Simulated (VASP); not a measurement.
# Te2Mo (P6_3/mmc) in VASP: settings compared

The runs below take Te2Mo through relaxation of cell and atoms, single point, with PBE, PBE0, r2SCAN.

Everything below comes from runs of VASP 6.6.1. Logs are shortened: lines on timing, memory, paths and dates and some standing lists are left out, and cuts for length are marked.

**The experiment to reproduce.**

“Broadband infrared study of pressure-tunable Fano resonance and metallization transition in 2H-MoTe2”, 2022, pmc:9569381 quotes, for a bulk crystal of Te2Mo at 300 K: band gap 0.88 ± 0.05 eV (indirect).

How close the calculation comes is told below.

**1. The cell of the first run**

It takes space group P6_3/mmc (No. 194, hexagonal). The conventional cell has a = 3.518 Å, b = 3.518 Å, c = 13.974 Å, α = 90.00°, β = 90.00°, γ = 120.00°. Te (site symmetry 3m) has 3 Mo at 2.72 Å and 7 Te at 3.52 to 3.61 Å within 3.7 Å. Within 3.6 Å of Mo (site symmetry -6m2) lie 6 Te at 2.72 Å and 6 Mo at 3.52 Å.

**2. Relaxation of cell and atoms, PBE**

INCAR reads:

```
SYSTEM = Te2Mo
ALGO     = Normal         ! electronic algorithm
EDIFF    = 1E-6           ! SCF threshold, eV
EDIFFG   = -0.01          ! ionic threshold
ENCUT    = 600            ! plane-wave cutoff, eV
GGA      = PE             ! functional
IBRION   = 2              ! ionic algorithm
ISIF     = 3              ! what is computed and relaxed
ISMEAR   = -1             ! smearing method
LASPH    = .TRUE.         ! aspherical terms in the spheres
LCHARG   = .FALSE.        ! write CHGCAR
LREAL    = .FALSE.        ! projectors in reciprocal space
LWAVE    = .FALSE.        ! write WAVECAR
NELM     = 80             ! most SCF steps
NSW      = 80             ! ionic steps
PREC     = Accurate       ! precision mode
SIGMA    = 0.02           ! smearing width, eV
```

KPOINTS reads:

```
k-points
0
G
  12 12 2
  0 0 0
```

POSCAR reads:

```
Te2Mo
1.0
    3.5182000000      0.0000000000      0.0000000000
   -1.7591000000      3.0468505800      0.0000000000
    0.0000000000      0.0000000000     13.9736000000
Te Mo
4 2
Direct
    0.3333333300      0.6666666700      0.6210000000
    0.6666666700      0.3333333300      0.1210000000
    0.3333333300      0.6666666700      0.8790000000
    0.6666666700      0.3333333300      0.3790000000
    0.3333333300      0.6666666700      0.2500000000
    0.6666666700      0.3333333300      0.7500000000
```

Potentials or basis: VASP PAW PBE potentials, release 64 (Te, Mo_sv).

Run with:

```
$ cat potpaw_PBE.64/Te/POTCAR potpaw_PBE.64/Mo_sv/POTCAR > POTCAR
$ mpirun -np 1 vasp_std > vasp.out
```

OUTCAR:

```text
SYSTEM = Te2Mo
   EDIFF = 1E-6
   EDIFFG = -0.01
   ENCUT = 600
   GGA = PE
   IBRION = 2
   ISIF = 3
   ISMEAR = -1
   LASPH = .TRUE.
   LREAL = .FALSE.
   NELM = 80
   NSW = 80
   PREC = Accurate

 ion  position               nearest neighbor table
   1  0.333  0.667  0.621-   6 2.72   6 2.72   6 2.72   3 3.61
   2  0.667  0.333  0.121-   5 2.72   5 2.72   5 2.72   4 3.61
   3  0.333  0.667  0.879-   6 2.72   6 2.72   6 2.72   1 3.61
   4  0.667  0.333  0.379-   5 2.72   5 2.72   5 2.72   2 3.61
   5  0.333  0.667  0.250-   2 2.72   4 2.72   2 2.72   4 2.72   2 2.72   4 2.72
   6  0.667  0.333  0.750-   1 2.72   3 2.72   1 2.72   3 2.72   1 2.72   3 2.72

  LATTYP: Found a hexagonal cell.
 ALAT       =     3.5182000000
 C/A-ratio  =     3.9718037633

  Lattice vectors:

 A1 = (   3.5182000000,   0.0000000000,   0.0000000000)
 A2 = (  -1.7591000000,   3.0468505800,   0.0000000000)
 A3 = (   0.0000000000,   0.0000000000,  13.9736000000)

Analysis of symmetry for initial positions (statically):
=====================================================================
 Subroutine PRICEL returns:
 Original cell was already a primitive cell.

 Routine SETGRP: Setting up the symmetry group for a
 hexagonal supercell.

 Subroutine GETGRP returns: Found 24 space group operations
 (whereof 12 operations were pure point group operations)
 out of a pool of 24 trial point group operations.

The static configuration has the point symmetry D_3d.
 The point group associated with its full space group is D_6h.

Analysis of symmetry for dynamics (positions and initial velocities):
=====================================================================
 Subroutine PRICEL returns:
 Original cell was already a primitive cell.

 Routine SETGRP: Setting up the symmetry group for a
 hexagonal supercell.

 Subroutine GETGRP returns: Found 24 space group operations
 (whereof 12 operations were pure point group operations)
 out of a pool of 24 trial point group operations.

The dynamic configuration has the point symmetry D_3d.
 The point group associated with its full space group is D_6h.

 Subroutine INISYM returns: Found 24 space group operations
 (whereof 12 operations are pure point group operations),
 and found     1 'primitive' translations

----------------------------------------------------------------------------------------

                                     Primitive cell

  volume of cell :     149.7890

  direct lattice vectors                    reciprocal lattice vectors
     3.518200000  0.000000000  0.000000000     0.284236257  0.164103879  0.000000000
    -1.759100000  3.046850580  0.000000000     0.000000000  0.328207759  0.000000000
     0.000000000  0.000000000 13.973600000     0.000000000  0.000000000  0.071563520
[... 112 lines left out ...]
     AMIX_MAG =   1.60;   BMIX_MAG =  1.00
  volume/ion in A,a.u.               =      24.96       168.47
  Fermi-wavevector in a.u.,A,eV,Ry     =   1.150578  2.174277 18.011787  1.323829
  Thomas-Fermi vector in A             =   2.287241
   LORBIT       =      0    0 simple, 1 ext, 2 COOP (PROOUT), +10 PAW based schemes
   GGA     = PE    functional components
   LHFCALC =     F    Hartree Fock is set to
   AEXX    =    0.0000 exact exchange contribution
   IVDW    =     0    specifies the selected vdW correction
   LEPSILON=     F    determine dielectric tensor
   LRPA    =     F    only Hartree local field effects (RPA)
 conjugate gradient relaxation of ions
 non-spin polarized calculation
  energy-cutoff  :      600.00
  volume of cell :      149.79
 maximum number of plane-waves:      5028
   NGX = 15   NGY = 15   NGZ = 55

--------------------------------------- Ionic step        1  -------------------------------------------

 number of electron      52.0000001 magnetization

 Free energy of the ion-electron system (eV)
  ---------------------------------------------------
  ext. energy  EPLUGINS =         0.00000000
  ---------------------------------------------------
  free energy    TOTEN  =       -35.98701712 eV

  energy without entropy =      -35.98701712  energy(sigma->0) =      -35.98701712

------------------------ aborting loop because EDIFF is reached ----------------------------------------

  FORCE on cell =-STRESS in cart. coord.  units (eV):
  Direction    XX          YY          ZZ          XY          YZ          ZX
  --------------------------------------------------------------------------------------
  -------------------------------------------------------------------------------------
  Total        2.4622316      2.4622316      3.1679583      0.0000000      0.0000000      0.0000000
  in kB       26.3365875     26.3365876     33.8851999      0.0000000      0.0000000      0.0000000
  external PRESSURE =      28.8527917 kB  Pullay stress =       0.0000000 kB
[... 101 lines left out ...]
  FREE ENERGIE OF THE ION-ELECTRON SYSTEM (eV)
  ---------------------------------------------------
  free  energy   TOTEN  =       -36.0226358239 eV

  energy  without entropy=      -36.0226358238  energy(sigma->0) =      -36.02263582

 E-fermi :   7.8087     XC(G=0): -10.1173

 val. band max:        7.3628332334   @ k =   0.0000   0.0000   0.0000
 cond. band min:       8.2491132352   @ k =   0.2500   0.1667   0.0000
 fundamental gap:      0.8862800018
 Fermi energy:         7.8087468081

 k-point     1 :       0.0000    0.0000    0.0000
  band No.  band energies     occupation
      1     -53.4224      2.00000
      2     -53.4224      2.00000
      3     -27.5645      2.00000
      4     -27.5644      2.00000
      5     -27.4680      2.00000
      6     -27.4680      2.00000
[... 805 lines left out ...]
     30       8.9668      0.00000
     31      10.0632      0.00000

 [... further k-points ...]

[... ionic steps 4 to 17 ...]

--------------------------------------- Ionic step       18  -------------------------------------------

 number of electron      52.0000004 magnetization

------------------------ aborting loop because EDIFF is reached ----------------------------------------
[... 75 lines left out ...]
--------------------------------------- Ionic step       20  -------------------------------------------

 number of electron      52.0000004 magnetization

 Free energy of the ion-electron system (eV)
  ---------------------------------------------------
  ext. energy  EPLUGINS =         0.00000000
  ---------------------------------------------------
  free energy    TOTEN  =       -36.07101469 eV

  energy without entropy =      -36.07101469  energy(sigma->0) =      -36.07101469

 E-fermi :   7.2429     XC(G=0):  -9.8504

 val. band max:        6.8487607828   @ k =   0.3333   0.3333   0.0000
 cond. band min:       7.8310293235   @ k =   0.2500   0.1667   0.0000
 fundamental gap:      0.9822685407
 Fermi energy:         7.2429129325

 k-point     1 :       0.0000    0.0000    0.0000
  band No.  band energies     occupation
      1     -53.8908      2.00000
      2     -53.8908      2.00000
      3     -28.0365      2.00000
      4     -28.0365      2.00000
      5     -27.9328      2.00000
      6     -27.9328      2.00000
[... 840 lines left out ...]
  FREE ENERGIE OF THE ION-ELECTRON SYSTEM (eV)
  ---------------------------------------------------
  free  energy   TOTEN  =       -36.0710146933 eV

  energy  without entropy=      -36.0710146933  energy(sigma->0) =      -36.07101469

 reached required accuracy - stopping structural energy minimisation
```

It took 74 min on 1 thread of Intel Xeon 8259CL, shared host; peak memory 0.42 GiB.

Results:

```
Free energy                           : -36.0710 eV
Relaxed volume                        : 27.49 Å³/atom
Relaxed cell                          : a = 3.555 Å, b = 3.555 Å, c = 15.075 Å, α = 90.00°, β = 90.00°, γ = 120.00°
Space group after relaxing (to 0.1 Å) : P6_3/mmc (No. 194)
Energy gained by relaxing             : 14.0 meV/atom
Ionic steps                           : 20
Pressure after relaxing               : 0.0 GPa
Largest force after relaxing          : 0.006 eV/Å
Band gap on the k mesh                : 0.98 eV (least direct gap 1.03 eV)
```

Forces in eV/Å, atoms in the order of the input:
```
Te   0.000  0.000  0.006
Te   0.000  0.000  0.006
Te   0.000  0.000 -0.006
Te   0.000  0.000 -0.006
Mo   0.000  0.000  0.000
Mo   0.000  0.000  0.000
```

Step by step:
| step | energy change (eV) | largest force (eV/Å) | pressure (GPa) | volume (Å³) |
| --- | --- | --- | --- | --- |
| 1 | 0.0000 | 0.1883 | 2.89 | 149.79 |
| 2 | 0.0456 | 0.7844 | -3.52 | 159.75 |
| 3 | -0.0356 | 0.2242 | 0.12 | 153.64 |
| 4 | -0.0432 | 0.1684 | 0.05 | 154.60 |
| 5 | -0.0493 | 0.0562 | -0.07 | 156.50 |
| 6 | -0.0558 | 0.0430 | -0.02 | 157.03 |
| 7 | -0.0698 | 0.0007 | 0.22 | 158.58 |
| 8 | -0.0783 | 0.0888 | 0.85 | 161.61 |
| 9 | -0.0822 | 0.0184 | 0.24 | 163.32 |
| 10 | -0.0825 | 0.0576 | 0.03 | 163.94 |
| 11 | -0.0831 | 0.0474 | -0.01 | 164.19 |
| 12 | -0.0838 | 0.0217 | -0.07 | 164.85 |
| 13 | -0.0838 | 0.0194 | -0.07 | 164.90 |
| 14 | -0.0838 | 0.0184 | -0.04 | 164.94 |
| 15 | -0.0838 | 0.0148 | -0.09 | 165.03 |
| 16 | -0.0838 | 0.0173 | -0.09 | 164.97 |
| 17 | -0.0838 | 0.0059 | 0.03 | 164.87 |
| 18 | -0.0838 | 0.0033 | 0.04 | 164.88 |
| 19 | -0.0839 | 0.0009 | 0.01 | 164.91 |
| 20 | -0.0840 | 0.0060 | 0.04 | 164.97 |

Final structure:
```
CELL_PARAMETERS angstrom
3.55468 0.00000 0.00000
-1.77734 3.07844 0.00000
0.00000 0.00000 15.07549
ATOMIC_POSITIONS crystal
Te 0.33333 0.66667 0.62995
Te 0.66667 0.33333 0.12995
Te 0.33333 0.66667 0.87005
Te 0.66667 0.33333 0.37005
Mo 0.33333 0.66667 0.25000
Mo 0.66667 0.33333 0.75000
```

Levels at points of the mesh, in eV from the valence-band top:
| k point | band 24 | band 25 | band 26 | band 27 | band 28 | band 29 |
| --- | --- | --- | --- | --- | --- | --- |
| (0.00, 0.00, 0.00) | -0.82 | -0.79 | -0.10 | 2.97 | 2.97 | 3.01 |
| (0.50, 0.00, 0.00) | -0.79 | -0.42 | -0.31 | 1.33 | 1.36 | 1.58 |
| (0.00, 0.00, 0.50) | -0.92 | -0.24 | -0.24 | 2.99 | 2.99 | 2.99 |
| (0.50, 0.00, 0.50) | -0.79 | -0.37 | -0.37 | 1.35 | 1.35 | 1.68 |

Caveat: spin-orbit coupling is left out, which moves the levels of the heavy elements; this functional lacks dispersion, which binds layers or chains, so the pressure and a relaxed spacing across them are unreliable.

**3. Single point, PBE0**

This run uses another cell than the first one, of 26.99 Å³/atom.

POSCAR reads:

```
Te2Mo
1.0
    3.5633593500      0.0000000000      0.0000000000
   -1.7816796700      3.0859597200      0.0000000000
    0.0000000000      0.0000000000     14.7273213300
Te Mo
4 2
Direct
    0.3333333300      0.6666666700      0.6284971600
    0.6666666700      0.3333333300      0.1284971600
    0.3333333300      0.6666666700      0.8715028400
    0.6666666700      0.3333333300      0.3715028400
    0.3333333300      0.6666666700      0.2500000000
    0.6666666700      0.3333333300      0.7500000000
```

INCAR.step1 reads:

```
PREC     = Accurate       # precision mode
ENCUT    = 520            # plane-wave cutoff, eV
EDIFF    = 1E-5           # SCF threshold, eV
ISMEAR   = -1             # smearing method
SIGMA    = 0.02           # smearing width, eV
LREAL    = False          # projectors in reciprocal space
LASPH    = True           # aspherical terms in the spheres
NELM     = 60             # most SCF steps
ALGO     = Normal         # electronic algorithm
ISIF     = 2              # what is computed and relaxed
LWAVE    = True           # write WAVECAR
GGA      = PE             # functional
NBANDS   = 35             # bands
KPAR     = 4
```

INCAR.step2 reads:

```
PREC     = Accurate       # precision mode
ENCUT    = 520            # plane-wave cutoff, eV
EDIFF    = 1E-6           # SCF threshold, eV
ISMEAR   = -1             # smearing method
SIGMA    = 0.02           # smearing width, eV
LREAL    = False          # projectors in reciprocal space
LASPH    = True           # aspherical terms in the spheres
NELM     = 60             # most SCF steps
ALGO     = Normal         # electronic algorithm
ISIF     = 2              # what is computed and relaxed
LWAVE    = False          # write WAVECAR
LCHARG   = True           # write CHGCAR
GGA      = PE             # functional
LHFCALC  = True           # exact exchange
AEXX     = 0.25           # exact-exchange fraction
PRECFOCK = Fast         
LVHAR    = True         
ISTART   = 1            
NBANDS   = 35             # bands
KPAR     = 4
```

KPOINTS reads:

```
regular mesh
0
Gamma
  6 6 2
```

Potentials or basis: VASP PAW PBE potentials, release 64 (Te, Mo_sv).

Run with:

```
$ cat potpaw_PBE.64/Te/POTCAR potpaw_PBE.64/Mo_sv/POTCAR > POTCAR
$ cp INCAR.step1 INCAR
$ mpirun -np 4 vasp_std > vasp.out
$ cp INCAR.step2 INCAR
$ mpirun -np 4 vasp_std > vasp.out
```

Run time: 37 min. Hardware: 4 MPI ranks of Intel Xeon Platinum 8488C (Sapphire Rapids), shared host; peak memory 0.36 GiB.

It converged, with:

```yaml
Free_energy: -48.0419 eV
Pressure: -2.9 GPa
Largest_force: 0.312 eV/Å
Band_gap_on_the_k_mesh: 2.06 eV
```

Forces on the atoms (eV/Å):
```
Te   0.000  0.000  0.312
Te   0.000  0.000  0.312
Te   0.000  0.000 -0.312
Te   0.000  0.000 -0.312
Mo   0.000  0.000  0.000
Mo   0.000  0.000  0.000
```

Stress tensor (GPa, compression positive):
```
-3.23  0.00  0.00
 0.00 -3.23  0.00
 0.00  0.00 -2.15
```

Levels at points of the mesh, in eV from the valence-band top:
```
           k point  band 24  band 25  band 26  band 27  band 28  band 29
(0.00, 0.00, 0.00)    -0.91    -0.80    -0.04     4.22     4.22     4.29
(0.50, 0.00, 0.00)    -0.95    -0.65    -0.50     2.44     2.48     2.79
(0.00, 0.00, 0.50)    -1.15    -0.20    -0.20     4.25     4.25     4.25
(0.50, 0.00, 0.50)    -0.97    -0.57    -0.57     2.46     2.46     2.92
```

Caveat: the PAW data sets were made with another functional, which shifts forces and pressure a little; spin-orbit coupling is left out, which moves the levels of the heavy elements; this functional lacks dispersion, which binds layers or chains, so the pressure and a relaxed spacing across them are unreliable.

**4. Relaxation of cell and atoms, r2SCAN**

POSCAR reads:

```
Te2Mo
1.0
    3.5182000000      0.0000000000      0.0000000000
   -1.7591000000      3.0468505800      0.0000000000
    0.0000000000      0.0000000000     13.9736000000
Te Mo
4 2
Direct
    0.3333333300      0.6666666700      0.6210000000
    0.6666666700      0.3333333300      0.1210000000
    0.3333333300      0.6666666700      0.8790000000
    0.6666666700      0.3333333300      0.3790000000
    0.3333333300      0.6666666700      0.2500000000
    0.6666666700      0.3333333300      0.7500000000
```

INCAR.step1 reads:

```
SYSTEM = Te2Mo
PREC = Accurate ; ENCUT = 600
ISMEAR = -1 ; SIGMA = 0.02
LREAL = .FALSE. ; LASPH = .TRUE.
NELM = 80 ; GGA = PE
ALGO = Normal ; EDIFF = 1E-4
LWAVE = .TRUE. ; LCHARG = .FALSE.
KPAR = 4
```

INCAR.step2 reads:

```
SYSTEM = Te2Mo
PREC = Accurate ; ENCUT = 600
EDIFF = 1E-6 ; ISMEAR = -1
SIGMA = 0.02 ; LREAL = .FALSE.
LASPH = .TRUE. ; NELM = 80
ALGO = Normal ; ISIF = 3
LWAVE = .FALSE. ; LCHARG = .FALSE.
METAGGA = R2SCAN ; LMIXTAU = .TRUE.
IBRION = 2 ; NSW = 80
EDIFFG = -0.01 ; ISTART = 1
KPAR = 4
```

KPOINTS reads:

```
Automatic mesh
0
G
  12 12 2
  0 0 0
```

Run with:

```
$ cat potpaw_PBE.64/Te/POTCAR potpaw_PBE.64/Mo_sv/POTCAR > POTCAR
$ cp INCAR.step1 INCAR
$ mpirun -np 4 vasp_std > vasp.out
$ cp INCAR.step2 INCAR
$ mpirun -np 4 vasp_std > vasp.out
```

It took 66 min on 4 MPI ranks of Oxide Virtual Turin-like, shared host; peak memory 0.43 GiB.

Results (log left out):

```
Free energy                           : -155.6630 eV
Relaxed volume                        : 27.01 Å³/atom
Relaxed cell                          : a = 3.564 Å, b = 3.564 Å, c = 14.736 Å, α = 90.00°, β = 90.00°, γ = 120.00°
Space group after relaxing (to 0.1 Å) : P6_3/mmc (No. 194)
Energy gained by relaxing             : 13.0 meV/atom
Ionic steps                           : 16
Pressure after relaxing               : 0.0 GPa
Largest force after relaxing          : 0.006 eV/Å
Band gap on the k mesh                : 1.06 eV (least direct gap 1.07 eV)
```

Forces on the atoms (eV/Å):
```
Te   0.000  0.000 -0.006
Te   0.000  0.000 -0.006
Te   0.000  0.000  0.006
Te   0.000  0.000  0.006
Mo   0.000  0.000  0.000
Mo   0.000  0.000  0.000
```

Step by step:
| step | energy change (eV) | largest force (eV/Å) | pressure (GPa) | volume (Å³) |
| --- | --- | --- | --- | --- |
| 1 | 0.0000 | 0.0526 | 2.34 | 149.79 |
| 2 | 0.0050 | 0.6523 | -2.55 | 157.83 |
| 3 | -0.0273 | 0.3496 | -0.14 | 153.57 |
| 4 | -0.0436 | 0.1677 | 0.00 | 154.90 |
| 5 | -0.0453 | 0.0917 | 0.06 | 155.45 |
| 6 | -0.0542 | 0.0748 | 0.07 | 156.19 |
| 7 | -0.0712 | 0.0267 | 0.14 | 158.31 |
| 8 | -0.0749 | 0.0681 | 0.54 | 162.49 |
| 9 | -0.0771 | 0.0446 | 0.42 | 161.15 |
| 10 | -0.0571 | 0.3137 | -1.86 | 165.95 |
| 11 | -0.0780 | 0.0176 | 0.01 | 161.96 |
| 12 | -0.0780 | 0.0163 | 0.01 | 161.94 |
| 13 | -0.0778 | 0.0149 | 0.22 | 161.55 |
| 14 | -0.0780 | 0.0143 | 0.03 | 161.92 |
| 15 | -0.0780 | 0.0206 | 0.01 | 162.17 |
| 16 | -0.0782 | 0.0057 | 0.03 | 162.06 |

Final structure:
```cif
data_structure
_symmetry_space_group_name_H-M 'P 1'
_symmetry_Int_Tables_number 1
_cell_length_a 3.5635
_cell_length_b 3.5635
_cell_length_c 14.7362
_cell_angle_alpha 90.000
_cell_angle_beta 90.000
_cell_angle_gamma 120.000
_cell_volume 162.06
loop_
_atom_site_label
_atom_site_type_symbol
_atom_site_fract_x
_atom_site_fract_y
_atom_site_fract_z
_atom_site_occupancy
Te1 Te 0.33333 0.66667 0.62846 1
Te2 Te 0.66667 0.33333 0.12846 1
Te3 Te 0.33333 0.66667 0.87154 1
Te4 Te 0.66667 0.33333 0.37154 1
Mo1 Mo 0.33333 0.66667 0.25000 1
Mo2 Mo 0.66667 0.33333 0.75000 1
```

Levels at points of the mesh, in eV from the valence-band top:
| k point | band 24 | band 25 | band 26 | band 27 | band 28 | band 29 |
| --- | --- | --- | --- | --- | --- | --- |
| (0.00, 0.00, 0.00) | -0.78 | -0.71 | 0.00 | 3.05 | 3.05 | 3.12 |
| (0.50, 0.00, 0.00) | -0.83 | -0.61 | -0.47 | 1.38 | 1.41 | 1.67 |
| (0.00, 0.00, 0.50) | -1.08 | -0.15 | -0.15 | 3.08 | 3.08 | 3.08 |
| (0.50, 0.00, 0.50) | -0.83 | -0.54 | -0.54 | 1.40 | 1.40 | 1.78 |

Caveat: the PAW data sets were made with another functional, which shifts forces and pressure a little; spin-orbit coupling is left out, which moves the levels of the heavy elements.

(Continued in part 2 of 2.)
